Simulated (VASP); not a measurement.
Write the native input for VASP 6.6.1 that does the following.

- Task: single point
- Functional: r2SCAN
- Potentials or basis: VASP PAW PBE potentials, release 64 (Ti_sv, C)
- Cutoff: 520 eV
- k mesh: 18 × 18 × 18
- Occupations: gaussian, width 0.15 eV
- Spin: no spin polarisation
- Dipole correction: no
- Further INCAR settings: ALGO = Normal; EDIFF = 1e-06; NBANDS = 15

TiC:

```xyz
2
Lattice="0.0000 2.2073 2.1640 2.1207 0.0000 2.1640 2.1207 2.2073 0.0000" Properties=species:S:1:pos:R:3 pbc="T T T"
Ti    0.0000    0.0000    0.0000
C     2.1207    2.2073    2.1640
```

This cell differs from its parent crystal: strain -0.0200 x Voigt [1, -1, 0, 0, 0, 0].

One way to write it, as run:

POSCAR

```
TiC
1.0
    0.0000000000      2.2072800000      2.1640000000
    2.1207200000      0.0000000000      2.1640000000
    2.1207200000      2.2072800000      0.0000000000
Ti C
1 1
Direct
    0.0000000000      0.0000000000      0.0000000000
    0.5000000000      0.5000000000      0.5000000000
```

INCAR.step1

```
PREC     = Accurate       # precision mode
ENCUT    = 520            # plane-wave cutoff, eV
ISMEAR   = 0              # smearing method
SIGMA    = 0.15           # smearing width, eV
LREAL    = F              # projectors in reciprocal space
LASPH    = T              # aspherical terms in the spheres
NELM     = 100            # most SCF steps
NBANDS   = 15             # bands
GGA      = PE             # functional
ALGO     = Normal         # electronic algorithm
EDIFF    = 1E-4           # SCF threshold, eV
LWAVE    = T              # write WAVECAR
LCHARG   = F              # write CHGCAR
```

INCAR.step2

```
PREC     = Accurate       # precision mode
ENCUT    = 520            # plane-wave cutoff, eV
EDIFF    = 1E-6           # SCF threshold, eV
ISMEAR   = 0              # smearing method
SIGMA    = 0.15           # smearing width, eV
LREAL    = F              # projectors in reciprocal space
LASPH    = T              # aspherical terms in the spheres
NELM     = 100            # most SCF steps
ALGO     = Normal         # electronic algorithm
ISIF     = 2              # what is computed and relaxed
LWAVE    = F              # write WAVECAR
LCHARG   = F              # write CHGCAR
METAGGA  = R2SCAN         # meta-GGA
LMIXTAU  = T            
NBANDS   = 15             # bands
ISTART   = 1
```

KPOINTS

```
Automatic mesh
0
Gamma
  18 18 18
```

Potentials or basis: VASP PAW PBE potentials, release 64 (Ti_sv, C).

Command:

```bash
$ cat potpaw_PBE.64/Ti_sv/POTCAR potpaw_PBE.64/C/POTCAR > POTCAR
$ cp INCAR.step1 INCAR
$ mpirun -np 1 vasp_std > vasp.out
$ cp INCAR.step2 INCAR
$ mpirun -np 1 vasp_std > vasp.out
```

Results of the run:

- Pressure: 1.6 GPa
- Band gap on the k mesh: zero (bands 8 and 9 overlap by 1.66 eV)

Caveat: the cell differs from its parent crystal (strain -0.0200 x Voigt [1, -1, 0, 0, 0, 0]); the stress differs along the axes, from -6 to 10 GPa; the PAW data sets were made with another functional, which shifts forces and pressure a little.

Wall time 10 min on 1 thread of Intel(R) Xeon(R) 6975P-C (Granite Rapids) (shared host), peak memory 0.37 GiB.
